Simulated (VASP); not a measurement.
Here is a VASP 6.6.1 calculation.

INCAR

```
SYSTEM = CaF7
PREC = Accurate
ENCUT = 600
EDIFF = 1E-7
ISMEAR = 0
SIGMA = 0.1
LREAL = .FALSE.
LASPH = .TRUE.
NELM = 120
ALGO = Normal
ISIF = 3
LWAVE = .FALSE.
LCHARG = .FALSE.
GGA = PE
IBRION = 2
NSW = 90
EDIFFG = -0.04
GGA_COMPAT = .FALSE.
NELMIN = 4
```

File KPOINTS:

```
Automatic mesh
0
G
  4 4 4
  0 0 0
```

The input POSCAR:

```
CaF7
1.0
   -2.9970627100      2.9970627100      2.9970627100
    2.9970627100     -2.9970627100      2.9970627100
    2.9970627100      2.9970627100     -2.9970627100
Ca F
1 7
Direct
    0.0000000000      0.0000000000      0.0000000000
    0.0000000000      0.5000000000      0.5000000000
    0.5000000000      0.5000000000      0.0000000000
    0.5000000000      0.0000000000      0.5000000000
    0.0000000000      0.0000000000      0.5000000000
    0.0000000000      0.5000000000      0.0000000000
    0.5000000000      0.0000000000      0.0000000000
    0.5000000000      0.5000000000      0.5000000000
```

Potentials or basis: VASP PAW PBE potentials, release 64 (Ca_sv, F).

Command:

```bash
$ cat potpaw_PBE.64/Ca_sv/POTCAR potpaw_PBE.64/F/POTCAR > POTCAR
$ mpirun -np 1 vasp_std > vasp.out
```

Q: Predict the band gap on the k mesh.

A: Zero (an odd number of electrons rules out a gap without spin polarisation).

Q: Predict the space group after relaxing (to 0.1 Å).

A: Im-3m (No. 229).

Q: Estimate the relaxed volume.

A: 11.06 Å³/atom.

Q: What does it give for the relaxed cell?

A: a = 4.862 Å, b = 4.862 Å, c = 4.862 Å, α = 109.47°, β = 109.47°, γ = 109.47°.

Final structure:
```
Ca F
1.0
    -2.80685    2.80685    2.80685
     2.80685   -2.80685    2.80685
     2.80685    2.80685   -2.80685
Ca F
1 7
Direct
  0.00000 0.00000 0.00000
  0.00000 0.50000 0.50000
  0.50000 0.50000 0.00000
  0.50000 0.00000 0.50000
  0.00000 0.00000 0.50000
  0.00000 0.50000 0.00000
  0.50000 0.00000 0.00000
  0.50000 0.50000 0.50000
```

Caveat: the k points lie up to 0.40 Å⁻¹ apart in the final cell, too coarse for converged energies and pressures of a metal; the volume moved by over 15 % at a fixed basis, so the end points are rough; an odd number of electrons without spin polarisation forces a metal; a magnetic or distorted state may lie lower.

The PBE cell relaxation behind this (8 atoms in its input) needed 4.7 min of wall time on one MPI rank of Intel Xeon (Emerald Rapids). The host was shared with other jobs, which can slow a run.
